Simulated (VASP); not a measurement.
# SnGe (Pma2) in VASP: single point with PBEsol

Aim: the single point of SnGe with PBEsol.

Everything below comes from runs of VASP 6.6.1. Logs are shortened: lines on timing, memory, paths and dates and some standing lists are left out, and cuts for length are marked.

### 1 The cell of the first run

It takes space group Pma2 (No. 28, orthorhombic). Conventional cell: a = 4.013 Å, b = 5.676 Å, c = 9.096 Å, α = 90.00°, β = 90.00°, γ = 90.00°. Ge (site symmetry m) has 3 Ge at 2.46 Å and 1 Sn at 2.91 Å within 3.2 Å. Within 3.2 Å of Ge (site symmetry m) lie 3 Ge at 2.46 Å and 1 Sn at 2.46 Å. Within 3.2 Å of Sn (site symmetry m) lie 3 Sn at 2.46 to 2.91 Å and 1 Ge at 2.91 Å. Within 3.2 Å of Sn (site symmetry m) lie 3 Sn at 2.46 to 2.91 Å and 1 Ge at 2.46 Å.

### 2 Single point, PBEsol

The input, INCAR:

```
SYSTEM = SnGe
PREC = Accurate
ENCUT = 410
EDIFF = 1E-6
ISMEAR = -1
SIGMA = 0.05
LREAL = .False.
LASPH = .True.
NELM = 120
ALGO = Normal
ISIF = 2
LWAVE = .False.
LCHARG = .True.
GGA = PS
LELF = .True.
LVHAR = .True.
NBANDS = 66
GGA_COMPAT = .False.
```

The input, KPOINTS:

```
regular mesh
0
Gamma
  6 4 3
  0 0 0
```

The input, POSCAR:

```
SnGe
1.0
    2.8377960000     -2.8377960000      0.0000000000
    0.0000000000      0.0000000000      5.6755920000
   -6.4315140000     -6.4315140000      0.0000000000
Ge Sn
4 4
Direct
    0.0000000000      0.0000000000      0.0000000000
    0.0000000000      0.2500000000      0.2206160000
    0.5000000000      0.5000000000      0.2206160000
    0.5000000000      0.7500000000      0.0000000000
    0.0000000000      0.2500000000      0.7206160000
    0.0000000000      0.0000000000      0.4412330000
    0.5000000000      0.5000000000      0.7206160000
    0.5000000000      0.7500000000      0.4412330000
```

Potentials or basis: VASP PAW PBE potentials, release 64 (Ge_d, Sn_d).

Launch:

```sh
cat potpaw_PBE.64/Ge_d/POTCAR potpaw_PBE.64/Sn_d/POTCAR > POTCAR
mpirun -np 1 vasp_std > vasp.out
```

OUTCAR:

```text
SYSTEM = SnGe
   PREC = Accurate
   ENCUT = 410
   EDIFF = 1E-6
   ISMEAR = -1
   LREAL = .False.
   LASPH = .True.
   NELM = 120
   ISIF = 2
   GGA = PS

 ion  position               nearest neighbor table
   1  0.000  0.000  0.000-   2 2.46   4 2.46   4 2.46   5 2.91
   2  0.000  0.250  0.221-   1 2.46   3 2.46   3 2.46   6 2.46
   3  0.500  0.500  0.221-   4 2.46   2 2.46   2 2.46   8 2.46
   4  0.500  0.750  0.000-   3 2.46   1 2.46   1 2.46   7 2.91
   5  0.000  0.250  0.721-   7 2.46   7 2.46   6 2.91   1 2.91
   6  0.000  0.000  0.441-   8 2.46   8 2.46   2 2.46   5 2.91
   7  0.500  0.500  0.721-   5 2.46   5 2.46   8 2.91   4 2.91
   8  0.500  0.750  0.441-   6 2.46   6 2.46   3 2.46   7 2.91

  LATTYP: Found a simple orthorhombic cell.
 ALAT       =     4.0132495904
 B/A-ratio  =     1.4142135624
 C/A-ratio  =     2.2663764414

  Lattice vectors:

 A1 = (   2.8377960000,  -2.8377960000,   0.0000000000)
 A2 = (   0.0000000000,   0.0000000000,   5.6755920000)
 A3 = (  -6.4315140000,  -6.4315140000,   0.0000000000)

Analysis of symmetry for initial positions (statically):
=====================================================================
 Subroutine PRICEL returns:
 Original cell was already a primitive cell.

 Routine SETGRP: Setting up the symmetry group for a
 simple orthorhombic supercell.

 Subroutine GETGRP returns: Found  4 space group operations
 (whereof  2 operations were pure point group operations)
 out of a pool of  8 trial point group operations.

The static configuration has the point symmetry C_1h.
 The point group associated with its full space group is C_2v.

Analysis of symmetry for dynamics (positions and initial velocities):
=====================================================================
 Subroutine PRICEL returns:
 Original cell was already a primitive cell.

 Routine SETGRP: Setting up the symmetry group for a
 simple orthorhombic supercell.

 Subroutine GETGRP returns: Found  4 space group operations
 (whereof  2 operations were pure point group operations)
 out of a pool of  8 trial point group operations.

The dynamic configuration has the point symmetry C_1h.
 The point group associated with its full space group is C_2v.

 Subroutine INISYM returns: Found  4 space group operations
 (whereof  2 operations are pure point group operations),
 and found     1 'primitive' translations

----------------------------------------------------------------------------------------

                                     Primitive cell

  volume of cell :     207.1741

  direct lattice vectors                    reciprocal lattice vectors
     2.837796000 -2.837796000  0.000000000     0.176193074 -0.176193074  0.000000000
     0.000000000  0.000000000  5.675592000     0.000000000  0.000000000  0.176193074
    -6.431514000 -6.431514000  0.000000000    -0.077742193 -0.077742193  0.000000000

  length of vectors
     4.013249590  5.675592000  9.095534325     0.249174635  0.176193074  0.109944063

  position of ions in fractional coordinates (direct lattice)
     0.000000000  0.000000000  0.000000000
     0.000000000  0.250000000  0.220616000
     0.500000000  0.500000000  0.220616000
     0.500000000  0.750000000  0.000000000
     0.000000000  0.250000000  0.720616000
     0.000000000  0.000000000  0.441233000
     0.500000000  0.500000000  0.720616000
     0.500000000  0.750000000  0.441233000

  ion indices of the primitive-cell ions
   primitive index   ion index
                 1           1
                 2           2
                 3           3
                 4           4
                 5           5
                 6           6
                 7           7
                 8           8

----------------------------------------------------------------------------------------

 KPOINTS: regular mesh

Automatic generation of k-mesh.
 Grid dimensions read from file:
 generate k-points for:    6    4    3

 Generating k-lattice:

  Cartesian coordinates                     Fractional coordinates (reciprocal lattice)
     0.029365512 -0.029365512  0.000000000     0.166666667  0.000000000  0.000000000
     0.000000000  0.000000000  0.044048268     0.000000000  0.250000000  0.000000000
    -0.025914064 -0.025914064  0.000000000     0.000000000  0.000000000  0.333333333

  Length of vectors
     0.041529106  0.044048268  0.036648021

  Shift w.r.t. Gamma in fractional coordinates (k-lattice)
     0.000000000  0.000000000  0.000000000

 Subroutine IBZKPT returns following result:
 ===========================================

 Found     24 irreducible k-points:

 Following reciprocal coordinates:
            Coordinates               Weight
  0.000000  0.000000  0.000000      1.000000
  0.166667  0.000000  0.000000      2.000000
  0.333333  0.000000  0.000000      2.000000
  0.500000  0.000000  0.000000      1.000000
  0.000000  0.250000  0.000000      2.000000
  0.166667  0.250000  0.000000      4.000000
[... 16 lines left out ...]
  0.333333  0.500000  0.333333      4.000000
  0.500000  0.500000  0.333333      2.000000
   k-points           NKPTS =     24   k-points in BZ     NKDIM =     24   number of bands    NBANDS=     66
   number of dos      NEDOS =    301   number of ions     NIONS =      8
   total plane-waves  NPLWV =  67200
   dimension x,y,z NGX =    28 NGY =   40 NGZ =   60
   dimension x,y,z NGXF=    56 NGYF=   80 NGZF=  120
   ions per type =               4   4
   NGX,Y,Z   is equivalent  to a cutoff of  11.60, 11.72, 10.97 a.u.
   NGXF,Y,Z  is equivalent  to a cutoff of  23.20, 23.43, 21.93 a.u.
 SYSTEM =  SnGe
   PREC   = accura    normal or accurate (medium, high low for compatibility)
   ISTART =      0    job   : 0-new  1-cont  2-samecut
   ICHARG =      2    charge: 1-file 2-atom 10-const
   ISPIN  =      1    spin polarized calculation?
   LNONCOLLINEAR =      F non collinear calculations
   LSORBIT =      F    spin-orbit coupling
   LASPH  =      T    aspherical Exc in radial PAW
   ENCUT  =  410.0 eV  30.13 Ry    5.49 a.u.   6.63  9.37 15.02*2*pi/ulx,y,z
   NELM   =    120;   NELMIN=  2; NELMDL= -5     # of ELM steps
   EDIFF  = 0.1E-05   stopping-criterion for ELM
   LREAL  =      F    real-space projection
   EDIFFG = 0.1E-04   stopping-criterion for IOM
   NSW    =      0    number of steps for IOM
   IBRION =     -1    ionic relax: 0-MD 1-quasi-New 2-CG
   NFREE  =      0    steps in history (QN), initial steepest desc. (CG)
   ISIF   =      2    stress and relaxation
   ISYM   =      2    0-nonsym 1-usesym 2-fastsym
   POTIM  = 0.5000    time-step for ionic-motion
   TEBEG  =    0.0;   TEEND  =   0.0 temperature during run
   PSTRESS=    0.0 pullay stress
   NELECT =     112.0000    total number of electrons
   NUPDOWN=      -1.0000    fix difference up-down
   EMIN   =  10.00;   EMAX   =-10.00  energy-range for DOS
   EFERMI =   0.00;   METHOD = LEGACY
   ISMEAR =    -1;   SIGMA  =   0.05  broadening in eV -4-tet -1-fermi 0-gaus
   EFERMI_NEDOS =   21; number of points for ismear=-14 and -15
   IALGO  =     38    algorithm
   IMIX   =      4    mixing-type and parameters
     AMIX     =   0.40;   BMIX     =  1.00
     AMIX_MAG =   1.60;   BMIX_MAG =  1.00
  volume/ion in A,a.u.               =      25.90       174.76
  Fermi-wavevector in a.u.,A,eV,Ry     =   1.333631  2.520197 24.198933  1.778571
  Thomas-Fermi vector in A             =   2.462474
   LORBIT       =      0    0 simple, 1 ext, 2 COOP (PROOUT), +10 PAW based schemes
   GGA     = PS    functional components
   LHFCALC =     F    Hartree Fock is set to
   AEXX    =    0.0000 exact exchange contribution
   IVDW    =     0    specifies the selected vdW correction
   LEPSILON=     F    determine dielectric tensor
   LRPA    =     F    only Hartree local field effects (RPA)
 non-spin polarized calculation
  energy-cutoff  :      410.00
  volume of cell :      207.17
 maximum number of plane-waves:      3930
 NGX is ok and might be reduce to    28
   NGX = 13   NGY = 19   NGZ = 31

 number of electron     111.9999970 magnetization

 Free energy of the ion-electron system (eV)
  ---------------------------------------------------
  ext. energy  EPLUGINS =         0.00000000
  ---------------------------------------------------
  free energy    TOTEN  =       -33.44254179 eV

  energy without entropy =      -33.43324619  energy(sigma->0) =      -33.43789399

 E-fermi :   6.0429     XC(G=0):  -9.9364

 val. band max:        5.9966902112   @ k =   0.0000   0.0000   0.0000
 cond. band min:       6.0651476818   @ k =   0.1667   0.0000   0.0000
 fundamental gap:      0.0684574707
 Fermi energy:         6.0429181300

 k-point     1 :       0.0000    0.0000    0.0000
  band No.  band energies     occupation
      1     -18.6817      2.00000
      2     -18.6565      2.00000
      3     -18.6313      2.00000
      4     -18.6016      2.00000
      5     -18.5981      2.00000
      6     -18.5938      2.00000
[... 58 lines left out ...]
     65      10.7588      0.00000
     66      11.4315      0.00000

 k-point     2 :       0.1667    0.0000    0.0000
  band No.  band energies     occupation
      1     -18.6864      2.00000
      2     -18.6571      2.00000
      3     -18.6318      2.00000
      4     -18.6122      2.00000
      5     -18.5948      2.00000
      6     -18.5794      2.00000
[... 58 lines left out ...]
     65      10.1373      0.00000
     66      10.4420      0.00000

 k-point     3 :       0.3333    0.0000    0.0000
  band No.  band energies     occupation
      1     -18.6853      2.00000
      2     -18.6610      2.00000
      3     -18.6336      2.00000
      4     -18.6264      2.00000
      5     -18.5833      2.00000
      6     -18.5587      2.00000
[... 1438 lines left out ...]
     65      10.8534      0.00000
     66      10.9724      0.00000

 k-point    24 :       0.5000    0.5000    0.3333
  band No.  band energies     occupation
      1     -18.6736      2.00000
      2     -18.6736      2.00000
      3     -18.6364      2.00000
      4     -18.6364      2.00000
      5     -18.5485      2.00000
      6     -18.5485      2.00000
[... 58 lines left out ...]
     65      10.7318      0.00000
     66      10.7318      0.00000

------------------------ aborting loop because EDIFF is reached ----------------------------------------

  FORCE on cell =-STRESS in cart. coord.  units (eV):
  Direction    XX          YY          ZZ          XY          YZ          ZX
  --------------------------------------------------------------------------------------
  -------------------------------------------------------------------------------------
  Total       13.3905374     13.3905374     15.1764367    -14.3975209      0.0000000      0.0000000
  in kB      103.5554676    103.5554676    117.3666858   -111.3429551      0.0000000      0.0000000
  external PRESSURE =     108.1592070 kB  Pullay stress =       0.0000000 kB

 VOLUME and BASIS-vectors are now :
 -----------------------------------------------------------------------------
  energy-cutoff  :      410.00
  volume of cell :      207.17
      direct lattice vectors                 reciprocal lattice vectors
     2.837796000 -2.837796000  0.000000000     0.176193074 -0.176193074  0.000000000
     0.000000000  0.000000000  5.675592000     0.000000000  0.000000000  0.176193074
    -6.431514000 -6.431514000  0.000000000    -0.077742193 -0.077742193  0.000000000

 POSITION                                       TOTAL-FORCE (eV/Angst)
 -----------------------------------------------------------------------------------
      0.00000      0.00000      0.00000         0.542631      0.542631      0.168592
     -1.41889     -1.41889      1.41890         0.931151      0.931151      1.012791
      0.00000     -2.83779      2.83780         0.931151      0.931151     -1.012791
      1.41890     -1.41890      4.25669         0.542631      0.542631     -0.168592
     -4.63465     -4.63465      1.41890        -0.394601     -0.394601     -4.315569
     -2.83780     -2.83780      0.00000        -1.079181     -1.079181      3.241317
     -3.21575     -6.05355      2.83780        -0.394601     -0.394601      4.315569
     -1.41890     -4.25669      4.25669        -1.079181     -1.079181     -3.241317
 -----------------------------------------------------------------------------------
    total drift:                               -0.000095     -0.000095     -0.000000

  FREE ENERGIE OF THE ION-ELECTRON SYSTEM (eV)
  ---------------------------------------------------
  free  energy   TOTEN  =       -33.4425417852 eV

  energy  without entropy=      -33.4332461949  energy(sigma->0) =      -33.43789399
```

Wall time 4.7 min (1 thread of Oxide Virtual Turin-like, shared host); peak memory 0.31 GiB.

Results:

| Quantity | Value |
| --- | --- |
| Free energy | -33.4425 eV |
| Pressure | 10.8 GPa |
| Largest force | 4.352 eV/Å |
| Band gap on the k mesh | zero (bands 56 and 57 overlap by 0.47 eV) |

Forces in eV/Å, atoms in the order of the input:
```
Ge   0.543  0.543  0.169
Ge   0.931  0.931  1.013
Ge   0.931  0.931 -1.013
Ge   0.543  0.543 -0.169
Sn  -0.395 -0.395 -4.316
Sn  -1.079 -1.079  3.241
Sn  -0.395 -0.395  4.316
Sn  -1.079 -1.079 -3.241
```

Caveat: the cell stands under pressure; semilocal functionals underestimate gaps, and a narrow one can read as zero; the PAW data sets were made with another functional, which shifts forces and pressure a little; spin-orbit coupling is left out, which moves the levels of the heavy elements.

The gap in the log of VASP goes by the Fermi energy; the results here count the filled bands.